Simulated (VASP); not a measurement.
**CmNCl: single point with PBE**

The system is CmNCl.

```xyz
6
Lattice="4.0634 0.0000 0.0000 0.0000 4.0634 0.0000 0.0000 0.0000 7.1638" Properties=species:S:1:pos:R:3 pbc="T T T"
Cm    2.0317    0.0000    1.4743
Cm    0.0000    2.0317    5.6895
N     0.0000    0.0000    0.0000
N     2.0317    2.0317    0.0000
Cl    2.0317    0.0000    4.6543
Cl    0.0000    2.0317    2.5095
```

* Program: VASP 6.6.1
* Task: single point
* Functional: PBE
* Potentials or basis: VASP PAW PBE potentials, release 64 (Cm, N, Cl)
* Cutoff: 600 eV
* k mesh: 6 × 6 × 4
* Occupations: gaussian, width 0.05 eV
* Spin: collinear spin
* Starting moments: [6.0, 6.0, 0.0, 0.0, 0.0, 0.0] μB
* Dipole correction: no
* Further INCAR settings: ALGO = Normal; EDIFF = 1e-06; NBANDS = 43

```
Pressure                                              : -9.5 GPa
Largest force                                         : 3.066 eV/Å
Net moment                                            : 12.31 μB per cell
Site moments                                          : Cm +6.55; N -0.47; Cl -0.01 μB
Valence electrons inside the program's atomic spheres : Cm 16.02; N 3.52; Cl 5.14
```

Forces in eV/Å, atoms in the order of the input:
```
Cm   0.000  0.000 -3.066
Cm   0.000  0.000  3.066
N    0.000  0.000  0.000
N    0.000  0.000  0.000
Cl   0.000  0.000 -0.960
Cl   0.000  0.000  0.960
```

Stress tensor (GPa, compression positive):
```
-9.74  0.00  0.00
 0.00 -9.74  0.00
 0.00  0.00 -8.94
```

Levels at points of the mesh, in eV from the Fermi level:
Spin up:
| k point | band 32 | band 33 | band 34 | band 35 | band 36 | band 37 | band 38 | band 39 | band 40 | band 41 |
| --- | --- | --- | --- | --- | --- | --- | --- | --- | --- | --- |
| (0.00, 0.00, 0.00) | -1.42 | -1.26 | -1.07 | -1.07 | -0.54 | 1.32 | 1.32 | 2.84 | 3.18 | 3.45 |
| (0.50, 0.00, 0.00) | -1.41 | -0.59 | -0.59 | -0.36 | -0.36 | 0.26 | 0.26 | 3.71 | 3.71 | 4.85 |
| (0.50, 0.50, 0.00) | -1.58 | -1.19 | -1.19 | 0.02 | 0.02 | 1.57 | 1.57 | 5.07 | 5.07 | 5.67 |
| (0.00, 0.00, 0.50) | -1.38 | -1.36 | -1.13 | -1.13 | -0.88 | 1.38 | 1.38 | 3.43 | 3.99 | 4.17 |
| (0.50, 0.00, 0.50) | -1.49 | -0.28 | -0.28 | -0.17 | -0.17 | 0.27 | 0.27 | 3.90 | 3.90 | 4.77 |
| (0.50, 0.50, 0.50) | -1.54 | -0.90 | -0.90 | -0.04 | -0.04 | 1.57 | 1.57 | 4.34 | 4.34 | 5.56 |
Spin down:
```
           k point  band 22  band 23  band 24  band 25  band 26  band 27
(0.00, 0.00, 0.00)    -0.91    -0.02    -0.02     1.73     2.00     2.09
(0.50, 0.00, 0.00)    -1.56    -0.85    -0.85     2.17     2.17     2.21
(0.50, 0.50, 0.00)    -0.74    -0.11    -0.11     2.03     2.03     2.20
(0.00, 0.00, 0.50)    -1.67    -0.05    -0.05     1.78     2.00     2.12
(0.50, 0.00, 0.50)    -1.27    -0.89    -0.89     2.12     2.12     2.24
(0.50, 0.50, 0.50)    -0.82    -0.11    -0.11     2.09     2.09     2.09
```

Run time: 16 min on 1 thread of Intel Xeon 8259CL, with other jobs on the host, peak memory 0.49 GiB.

Caveat: the magnetic or orbital state may not be the lowest; the cell stands under tension; spin-orbit coupling is left out, which moves the levels of the heavy elements; forces of over 1 eV/Å act on the atoms, so gaps and moduli don't describe the material at rest. With open d or f shells a metallic result of PBE can be an artefact of self-interaction; +U or a hybrid may open a gap.
